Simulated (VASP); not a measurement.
# PbS (I4/mmm) in VASP: single point with LDA

Aim: the single point of PbS with LDA.

Everything below comes from runs of VASP 6.6.1. Logs are shortened: lines on timing, memory, paths and dates and some standing lists are left out, and cuts for length are marked.

**1. The cell of the first run**

It takes space group I4/mmm (No. 139, tetragonal). The conventional cell has a = 4.093 Å, b = 4.093 Å, c = 5.856 Å, α = 90.00°, β = 90.00°, γ = 90.00°. Pb (site symmetry 4/mmm) has 6 S at 2.89 to 2.93 Å within 3.8 Å. Within 3.8 Å of S (site symmetry 4/mmm) lie 6 Pb at 2.89 to 2.93 Å.

**2. Single point, LDA**

Input file INCAR:

```
SYSTEM = PbS
PREC     = Accurate       ! precision mode
ENCUT    = 500            ! plane-wave cutoff, eV
EDIFF    = 1E-6           ! SCF threshold, eV
ISMEAR   = 0              ! smearing method
SIGMA    = 0.01           ! smearing width, eV
LREAL    = .False.        ! projectors in reciprocal space
LASPH    = .True.         ! aspherical terms in the spheres
NELM     = 120            ! most SCF steps
ALGO     = Normal         ! electronic algorithm
ISIF     = 2              ! what is computed and relaxed
LWAVE    = .False.        ! write WAVECAR
LCHARG   = .False.        ! write CHGCAR
GGA      = CA             ! functional
NBANDS   = 17             ! bands
GGA_COMPAT= .False.
```

Input file KPOINTS:

```
Automatic mesh
0
Gamma
  10 10 10
  0 0 0
```

Input file POSCAR:

```
PbS
1.0
    0.0000000000      2.8939215863      2.9278970438
    2.8939215863      0.0000000000      2.9278970438
    2.8939215863      2.8939215863      0.0000000000
Pb S
1 1
Direct
    0.0000000000      0.0000000000      0.0000000000
    0.5000000000      0.5000000000      0.5000000000
```

Potentials or basis: VASP PAW LDA potentials, release 64 (Pb_d, S).

Run with:

```console
cat potpaw_LDA.64/Pb_d/POTCAR potpaw_LDA.64/S/POTCAR > POTCAR
mpirun -np 1 vasp_std > vasp.out
```

OUTCAR:

```text
SYSTEM = PbS
   PREC = Accurate
   ENCUT = 500
   EDIFF = 1E-6
   ISMEAR = 0
   LREAL = .False.
   LASPH = .True.
   NELM = 120
   ISIF = 2
   GGA = CA

 ion  position               nearest neighbor table
   1  0.000  0.000  0.000-   2 2.89   2 2.89   2 2.89   2 2.89   2 2.93   2 2.93
   2  0.500  0.500  0.500-   1 2.89   1 2.89   1 2.89   1 2.89   1 2.93   1 2.93

  LATTYP: Found a body centered tetragonal cell.
 ALAT       =     4.0926231558
 C/A-ratio  =     1.4308168294

  Lattice vectors:

 A1 = (  -2.8939215863,   0.0000000000,   2.9278970438)
 A2 = (   2.8939215863,   0.0000000000,   2.9278970438)
 A3 = (   0.0000000000,   2.8939215863,  -2.9278970438)

Analysis of symmetry for initial positions (statically):
=====================================================================
 Subroutine PRICEL returns:
 Original cell was already a primitive cell.

 Routine SETGRP: Setting up the symmetry group for a
 body centered tetragonal supercell.

 Subroutine GETGRP returns: Found 16 space group operations
 (whereof 16 operations were pure point group operations)
 out of a pool of 16 trial point group operations.

The static configuration has the point symmetry D_4h.

Analysis of symmetry for dynamics (positions and initial velocities):
=====================================================================
 Subroutine PRICEL returns:
 Original cell was already a primitive cell.

 Routine SETGRP: Setting up the symmetry group for a
 body centered tetragonal supercell.

 Subroutine GETGRP returns: Found 16 space group operations
 (whereof 16 operations were pure point group operations)
 out of a pool of 16 trial point group operations.

The dynamic configuration has the point symmetry D_4h.

 Subroutine INISYM returns: Found 16 space group operations
 (whereof 16 operations are pure point group operations),
 and found     1 'primitive' translations

----------------------------------------------------------------------------------------

                                     Primitive cell

  volume of cell :      49.0410

  direct lattice vectors                    reciprocal lattice vectors
     0.000000000  2.893921586  2.927897044    -0.172775932  0.172775932  0.170771032
     2.893921586  0.000000000  2.927897044     0.172775932 -0.172775932  0.170771032
     2.893921586  2.893921586  0.000000000     0.172775932  0.172775932 -0.170771032

  length of vectors
     4.116717533  4.116717533  4.092623156     0.298103658  0.298103658  0.298103658

  position of ions in fractional coordinates (direct lattice)
     0.000000000  0.000000000  0.000000000
     0.500000000  0.500000000  0.500000000

  ion indices of the primitive-cell ions
   primitive index   ion index
                 1           1
                 2           2

----------------------------------------------------------------------------------------

 KPOINTS: Automatic mesh

Automatic generation of k-mesh.
 Grid dimensions read from file:
 generate k-points for:   10   10   10

 Generating k-lattice:

  Cartesian coordinates                     Fractional coordinates (reciprocal lattice)
    -0.017277593  0.017277593  0.017077103     0.100000000 -0.000000000  0.000000000
     0.017277593 -0.017277593  0.017077103    -0.000000000  0.100000000  0.000000000
     0.017277593  0.017277593 -0.017077103     0.000000000  0.000000000  0.100000000

  Length of vectors
     0.029810366  0.029810366  0.029810366

  Shift w.r.t. Gamma in fractional coordinates (k-lattice)
     0.000000000  0.000000000  0.000000000

 Subroutine IBZKPT returns following result:
 ===========================================

 Found    102 irreducible k-points:

 Following reciprocal coordinates:
            Coordinates               Weight
  0.000000  0.000000  0.000000      1.000000
  0.100000  0.000000  0.000000      8.000000
  0.200000  0.000000  0.000000      8.000000
  0.300000  0.000000  0.000000      8.000000
  0.400000  0.000000  0.000000      8.000000
  0.500000  0.000000  0.000000      4.000000
[... 16 lines left out ...]
  0.300000  0.300000  0.000000      2.000000
  0.400000  0.300000  0.000000      8.000000
 [... further k-points ...]
   k-points           NKPTS =    102   k-points in BZ     NKDIM =    102   number of bands    NBANDS=     17
   number of dos      NEDOS =    301   number of ions     NIONS =      2
   total plane-waves  NPLWV =  27000
   dimension x,y,z NGX =    30 NGY =   30 NGZ =   30
   dimension x,y,z NGXF=    60 NGYF=   60 NGZF=   60
   ions per type =               1   1
   NGX,Y,Z   is equivalent  to a cutoff of  12.11, 12.11, 12.19 a.u.
   NGXF,Y,Z  is equivalent  to a cutoff of  24.23, 24.23, 24.37 a.u.
 SYSTEM =  PbS
   PREC   = accura    normal or accurate (medium, high low for compatibility)
   ISTART =      0    job   : 0-new  1-cont  2-samecut
   ICHARG =      2    charge: 1-file 2-atom 10-const
   ISPIN  =      1    spin polarized calculation?
   LNONCOLLINEAR =      F non collinear calculations
   LSORBIT =      F    spin-orbit coupling
   LASPH  =      T    aspherical Exc in radial PAW
   ENCUT  =  500.0 eV  36.75 Ry    6.06 a.u.   7.51  7.51  7.46*2*pi/ulx,y,z
   NELM   =    120;   NELMIN=  2; NELMDL= -5     # of ELM steps
   EDIFF  = 0.1E-05   stopping-criterion for ELM
   LREAL  =      F    real-space projection
   EDIFFG = 0.1E-04   stopping-criterion for IOM
   NSW    =      0    number of steps for IOM
   IBRION =     -1    ionic relax: 0-MD 1-quasi-New 2-CG
   NFREE  =      0    steps in history (QN), initial steepest desc. (CG)
   ISIF   =      2    stress and relaxation
   ISYM   =      2    0-nonsym 1-usesym 2-fastsym
   POTIM  = 0.5000    time-step for ionic-motion
   TEBEG  =    0.0;   TEEND  =   0.0 temperature during run
   PSTRESS=    0.0 pullay stress
   NELECT =      20.0000    total number of electrons
   NUPDOWN=      -1.0000    fix difference up-down
   EMIN   =  10.00;   EMAX   =-10.00  energy-range for DOS
   EFERMI =   0.00;   METHOD = LEGACY
   ISMEAR =     0;   SIGMA  =   0.01  broadening in eV -4-tet -1-fermi 0-gaus
   EFERMI_NEDOS =   21; number of points for ismear=-14 and -15
   IALGO  =     38    algorithm
   IMIX   =      4    mixing-type and parameters
     AMIX     =   0.40;   BMIX     =  1.00
     AMIX_MAG =   1.60;   BMIX_MAG =  1.00
  volume/ion in A,a.u.               =      24.52       165.47
  Fermi-wavevector in a.u.,A,eV,Ry     =   1.214036  2.294196 20.053416  1.473884
  Thomas-Fermi vector in A             =   2.349469
   LORBIT       =      0    0 simple, 1 ext, 2 COOP (PROOUT), +10 PAW based schemes
   GGA     = CA    functional components
   LHFCALC =     F    Hartree Fock is set to
   AEXX    =    0.0000 exact exchange contribution
   IVDW    =     0    specifies the selected vdW correction
   LEPSILON=     F    determine dielectric tensor
   LRPA    =     F    only Hartree local field effects (RPA)
 non-spin polarized calculation
 Gauss-broadening in eV      SIGMA  =   0.01
  energy-cutoff  :      500.00
  volume of cell :       49.04
 maximum number of plane-waves:      1263
   NGX = 15   NGY = 15   NGZ = 15

 number of electron      19.9999994 magnetization

 Free energy of the ion-electron system (eV)
  ---------------------------------------------------
  ext. energy  EPLUGINS =         0.00000000
  ---------------------------------------------------
  free energy    TOTEN  =        -9.99205467 eV

  energy without entropy =       -9.99205379  energy(sigma->0) =       -9.99205423

 E-fermi :   6.5072     XC(G=0): -10.3151

 val. band max:        6.4873341547   @ k =   0.5000   0.0000   0.0000
 cond. band min:       6.5270222443   @ k =   0.5000   0.0000   0.0000
 fundamental gap:      0.0396880895
 Fermi energy:         6.5071782044

 k-point     1 :       0.0000    0.0000    0.0000
  band No.  band energies     occupation
      1     -10.4556      2.00000
      2     -10.4556      2.00000
      3     -10.4550      2.00000
      4     -10.4523      2.00000
      5     -10.4456      2.00000
      6      -7.7135      2.00000
[... 9 lines left out ...]
     16      12.9541      0.00000
     17      14.6893      0.00000

 k-point     2 :       0.1000    0.0000    0.0000
  band No.  band energies     occupation
      1     -10.4568      2.00000
      2     -10.4550      2.00000
      3     -10.4539      2.00000
      4     -10.4485      2.00000
      5     -10.4459      2.00000
      6      -7.6172      2.00000
[... 9 lines left out ...]
     16      13.2277      0.00000
     17      15.6345      0.00000

 k-point     3 :       0.2000    0.0000    0.0000
  band No.  band energies     occupation
      1     -10.4666      2.00000
      2     -10.4624      2.00000
      3     -10.4542      2.00000
      4     -10.4337      2.00000
      5     -10.4333      2.00000
      6      -7.3390      2.00000
[... 9 lines left out ...]
     16      13.8135      0.00000
     17      17.3709      0.00000

 k-point     4 :       0.3000    0.0000    0.0000
  band No.  band energies     occupation
      1     -10.4787      2.00000
      2     -10.4752      2.00000
      3     -10.4539      2.00000
      4     -10.4162      2.00000
      5     -10.4141      2.00000
      6      -6.9209      2.00000
[... 9 lines left out ...]
     16      14.6828      0.00000
     17      18.9731      0.00000

 k-point     5 :       0.4000    0.0000    0.0000
  band No.  band energies     occupation
      1     -10.4885      2.00000
      2     -10.4856      2.00000
      3     -10.4540      2.00000
      4     -10.4018      2.00000
      5     -10.3986      2.00000
      6      -6.4772      2.00000
[... 9 lines left out ...]
     16      15.7568      0.00000
     17      17.9949      0.00000

 k-point     6 :       0.5000    0.0000    0.0000
  band No.  band energies     occupation
      1     -10.4923      2.00000
      2     -10.4896      2.00000
      3     -10.4541      2.00000
      4     -10.3963      2.00000
      5     -10.3926      2.00000
      6      -6.2614      2.00000
[... 9 lines left out ...]
     16      16.4530      0.00000
     17      17.0216      0.00000

 k-point     7 :       0.1000    0.1000    0.0000
  band No.  band energies     occupation
      1     -10.4635      2.00000
      2     -10.4581      2.00000
      3     -10.4485      2.00000
      4     -10.4485      2.00000
      5     -10.4425      2.00000
      6      -7.5852      2.00000
[... 9 lines left out ...]
     16      13.8418      0.00000
     17      15.7206      0.00000

 k-point     8 :       0.2000    0.1000    0.0000
  band No.  band energies     occupation
      1     -10.4776      2.00000
      2     -10.4586      2.00000
      3     -10.4502      2.00000
      4     -10.4395      2.00000
      5     -10.4312      2.00000
      6      -7.3657      2.00000
[... 9 lines left out ...]
     16      14.4510      0.00000
     17      16.6273      0.00000
[... 203 lines left out ...]
      1     -10.5460      2.00000
      2     -10.4616      2.00000
      3     -10.4490      2.00000
      4     -10.4125      2.00000
      5     -10.3920      2.00000
      6      -6.1095      2.00000
[... 9 lines left out ...]
     16      16.8215      0.00000
     17      17.4130      0.00000

 k-point    20 :      -0.4000    0.2000    0.0000
  band No.  band energies     occupation
      1     -10.5333      2.00000
      2     -10.4701      2.00000
      3     -10.4401      2.00000
      4     -10.4135      2.00000
      5     -10.3984      2.00000
      6      -6.0426      2.00000
[... 9 lines left out ...]
     16      15.7281      0.00000
     17      18.1456      0.00000

 k-point    21 :      -0.3000    0.2000    0.0000
  band No.  band energies     occupation
      1     -10.5111      2.00000
      2     -10.4734      2.00000
      3     -10.4421      2.00000
      4     -10.4122      2.00000
      5     -10.4112      2.00000
      6      -6.3319      2.00000
[... 9 lines left out ...]
     16      16.4299      0.00000
     17      17.4815      0.00000

 k-point    22 :      -0.2000    0.2000    0.0000
  band No.  band energies     occupation
      1     -10.4873      2.00000
      2     -10.4720      2.00000
      3     -10.4496      2.00000
      4     -10.4267      2.00000
      5     -10.4109      2.00000
      6      -6.7577      2.00000
[... 9 lines left out ...]
     16      16.2180      0.00000
     17      16.6002      0.00000

 k-point    23 :       0.3000    0.3000    0.0000
  band No.  band energies     occupation
      1     -10.5706      2.00000
      2     -10.4769      2.00000
      3     -10.4247      2.00000
      4     -10.4056      2.00000
      5     -10.4056      2.00000
      6      -6.6215      2.00000
[... 9 lines left out ...]
     16      17.2839      0.00000
     17      17.2982      0.00000

 k-point    24 :       0.4000    0.3000    0.0000
  band No.  band energies     occupation
      1     -10.5971      2.00000
      2     -10.4767      2.00000
      3     -10.4275      2.00000
      4     -10.3977      2.00000
      5     -10.3925      2.00000
      6      -6.2742      2.00000
[... 9 lines left out ...]
     16      17.5420      0.00000
     17      18.0838      0.00000

 [... further k-points ...]

------------------------ aborting loop because EDIFF is reached ----------------------------------------

  FORCE on cell =-STRESS in cart. coord.  units (eV):
  Direction    XX          YY          ZZ          XY          YZ          ZX
  --------------------------------------------------------------------------------------
  -------------------------------------------------------------------------------------
  Total        0.5584507      0.5584507      0.0055419      0.0000000      0.0000000      0.0000000
  in kB       18.2446744     18.2446744      0.1810545      0.0000000      0.0000000      0.0000000
  external PRESSURE =      12.2234678 kB  Pullay stress =       0.0000000 kB

 VOLUME and BASIS-vectors are now :
 -----------------------------------------------------------------------------
  energy-cutoff  :      500.00
  volume of cell :       49.04
      direct lattice vectors                 reciprocal lattice vectors
     0.000000000  2.893921586  2.927897044    -0.172775932  0.172775932  0.170771032
     2.893921586  0.000000000  2.927897044     0.172775932 -0.172775932  0.170771032
     2.893921586  2.893921586  0.000000000     0.172775932  0.172775932 -0.170771032

 POSITION                                       TOTAL-FORCE (eV/Angst)
 -----------------------------------------------------------------------------------
      0.00000      0.00000      0.00000        -0.000000     -0.000000     -0.000000
      2.89392      2.89392      2.92790         0.000000      0.000000      0.000000
 -----------------------------------------------------------------------------------
    total drift:                               -0.000000      0.000000      0.000000

  FREE ENERGIE OF THE ION-ELECTRON SYSTEM (eV)
  ---------------------------------------------------
  free  energy   TOTEN  =        -9.9920546745 eV

  energy  without entropy=       -9.9920537948  energy(sigma->0) =       -9.99205423
```

Wall time 67 s (1 thread of Intel Xeon 8481C, shared host); peak memory 0.2 GiB.

Results:

| Quantity | Value |
| --- | --- |
| Free energy | -9.9921 eV |
| Pressure | 1.2 GPa |
| Band gap on the k mesh | 0.04 eV |

Stress tensor (GPa, compression positive):
```
1.82 0.00 0.00
0.00 1.82 0.00
0.00 0.00 0.02
```

Levels at points of the mesh, in eV from the valence-band top:
```csv
k point,band 6,band 7,band 8,band 9,band 10,band 11,band 12,band 13,band 14,band 15
"(0.00, 0.00, 0.00)",-14.20,-6.01,-2.56,-2.56,-2.46,5.02,5.30,5.30,6.40,6.47
"(0.50, 0.00, 0.00)",-12.75,-9.36,-2.08,-2.05,0.00,0.04,1.61,1.68,8.51,9.90
"(0.50, 0.50, 0.00)",-12.24,-7.38,-5.84,-3.91,-3.91,3.44,5.54,5.80,5.80,11.21
"(0.50, 0.00, 0.50)",-12.16,-7.45,-5.86,-4.00,-3.87,3.39,5.60,5.67,5.87,11.17
```

Caveat: spin-orbit coupling is left out, which moves the levels of the heavy elements. A k mesh can miss the band edges.
